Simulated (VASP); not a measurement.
# BaMgAsF: single point with PBE+D3(BJ)

BaMgAsF:

```
CELL_PARAMETERS angstrom
4.36709 0.00000 0.00000
0.00000 4.36709 0.00000
0.00000 0.00000 9.52472
ATOMIC_POSITIONS crystal
Ba 0.50000 0.00000 0.15670
Ba 0.00000 0.50000 0.84330
As 0.50000 0.00000 0.66300
As 0.00000 0.50000 0.33700
Mg 0.50000 0.50000 0.50000
Mg 0.00000 0.00000 0.50000
F 0.50000 0.50000 0.00000
F 0.00000 0.00000 0.00000
```

| Property | Result |
| --- | --- |
| Program | VASP 6.6.1 |
| Task | single point |
| Functional | PBE |
| Dispersion | D3(BJ) |
| Potentials or basis | VASP PAW PBE potentials, release 64 (Ba_sv, As_d, Mg_sv, F) |
| Cutoff | 840 eV |
| k mesh | 6 × 6 × 4 |
| Occupations | gaussian, width 0.02 eV |
| Spin | no spin polarisation |

```
Pressure                   : 0.6 GPa
Largest force              : 0.126 eV/Å
Band gap on the k mesh     : 1.56 eV
Dispersion energy per atom : -0.267 eV
```

Forces on the atoms (eV/Å):
```
Ba   0.000  0.000  0.126
Ba   0.000  0.000 -0.126
As   0.000  0.000 -0.024
As   0.000  0.000  0.024
Mg   0.000  0.000  0.000
Mg   0.000  0.000  0.000
F    0.000  0.000  0.000
F    0.000  0.000  0.000
```

Levels at points of the mesh, in eV from the valence-band top:
```tsv
k point	band 40	band 41	band 42	band 43	band 44	band 45
(0.00, 0.00, 0.00)	-0.44	0.00	0.00	1.56	2.11	2.41
(0.50, 0.00, 0.00)	-0.69	-0.48	-0.48	2.87	2.87	3.21
(0.50, 0.50, 0.00)	-1.61	-1.53	-1.53	2.17	2.17	3.87
(0.00, 0.00, 0.50)	-0.78	-0.01	-0.01	1.80	2.47	2.65
(0.50, 0.00, 0.50)	-0.64	-0.47	-0.47	3.02	3.02	3.32
(0.50, 0.50, 0.50)	-1.63	-1.51	-1.51	2.42	2.42	3.95
```

It took 16 min on 1 thread of Intel(R) Xeon(R) Platinum 8259CL CPU @ 2.50GHz (Skylake/Cascade Lake), with other jobs on the host, peak memory 0.74 GiB.

Caveat: spin-orbit coupling is left out, which moves the levels of the heavy elements. A k mesh can miss the band edges.
